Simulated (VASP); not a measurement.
Wanted: the native input for a VASP 6.6.1 run.

| Property | Result |
| --- | --- |
| Task | single point |
| Functional | PBE |
| Dispersion | D3(BJ) |
| Potentials or basis | VASP PAW PBE potentials, release 64 (Cd, Te, Cl, H) |
| Cutoff | 400 eV |
| k mesh | 6 × 6 × 1 |
| Occupations | gaussian, width 0.05 eV |
| Spin | no spin polarisation |
| Dipole correction | yes |
| Further INCAR settings | ALGO = Normal; EDIFF = 1e-06; NBANDS = 21; NELMDL = -8 |

The structure of CdTeHCl lies in POSCAR:

```
CdTeHCl
1.0
    4.6795476115      0.0000000000      0.0000000000
   -2.3397738057      4.0526071098      0.0000000000
    0.0000000000      0.0000000000     18.5299487558
Cd Te Cl H
1 1 1 1
Direct
    0.3333333333      0.6666666667      0.2444663402
    0.6666666667      0.3333333333      0.2158667600
    0.2692094177      0.6346048397      0.3847797341
   -0.2692094177      0.3653951603      0.3847797341
```

These files were run (other wordings do the same):

INCAR

```
  PREC = Accurate
  ENCUT = 400
  EDIFF = 1E-6
  ISMEAR = 0
  SIGMA = 0.05
  LREAL = F
  LASPH = T
  NELM = 120
  ALGO = Normal
  ISIF = 2
  LWAVE = F
  LCHARG = F
  LDIPOL = T
  IDIPOL = 3
  DIPOL = 0.5 0.5 0.307
  GGA = PE
  IVDW = 12
  NBANDS = 21
  GGA_COMPAT = F
  NELMDL = -8
```

KPOINTS

```
Automatic mesh
0
Gamma
  6 6 1
```

Potentials or basis: VASP PAW PBE potentials, release 64 (Cd, Te, Cl, H).

The run is started by

```sh
$ cat potpaw_PBE.64/Cd/POTCAR potpaw_PBE.64/Te/POTCAR potpaw_PBE.64/Cl/POTCAR potpaw_PBE.64/H/POTCAR > POTCAR
$ mpirun -np 1 vasp_std > vasp.out
```

Results of the run:

* Largest force: 1.809 eV/Å
* Band gap on the k mesh: 0.20 eV
* Dispersion energy per atom: -0.136 eV

Caveat: semilocal functionals underestimate gaps, and a narrow one can read as zero; spin-orbit coupling is left out, which moves the levels of the heavy elements.

It took 110 s on 1 thread of Intel(R) Xeon(R) Processor (Emerald Rapids) (shared host), peak memory 0.41 GiB.
